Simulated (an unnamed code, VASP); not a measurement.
## Y: VASP beside the unnamed code

```xyz
2
Lattice="3.6535 0.0000 0.0000 -1.8268 3.1641 0.0000 0.0000 0.0000 5.6989" Properties=species:S:1:pos:R:3 pbc="T T T"
Y     0.0000    2.1094    1.4247
Y     1.8268    1.0547    4.2741
```

Alike in both runs: task single point; functional PBE; k mesh 10 × 10 × 6; occupations methfessel-paxton of order 1, width 0.01 eV; no spin polarisation.

|  | VASP | unnamed code |
| --- | --- | --- |
| version | VASP 6.6.1 | unnamed code |
| potentials or method | VASP PAW PBE potentials, release 64 (Y_sv) | plane waves (420 eV) with PAW, scalar-relativistic |
| plane-wave cutoff (eV) | 520 | 420 |
| valence electrons in the cell | 22 | 22 |

|  | VASP | unnamed code | unnamed code less VASP |
| --- | --- | --- | --- |
| pressure (GPa) | -0.3 | -0.2 | +0.11 |
| traceless stress, the component that is largest in VASP (GPa) | -0.43 | -0.44 | -0.010 |

Cost of the runs:

- unnamed code: 3.6 s of wall time on 1 thread of an Intel Xeon Platinum 8259CL (Skylake/Cascade Lake), started by `dft run input.yaml --threads 1 --pin off --max-ram 3584MiB --backend cpu --events-out ev --progress --plain --runs-dir out`.

Each time is that of a single run on a host shared with other jobs, which can slow it. A run may also have computed things that aren't shown. The unnamed code was a development build. These times show the scale of the cost.
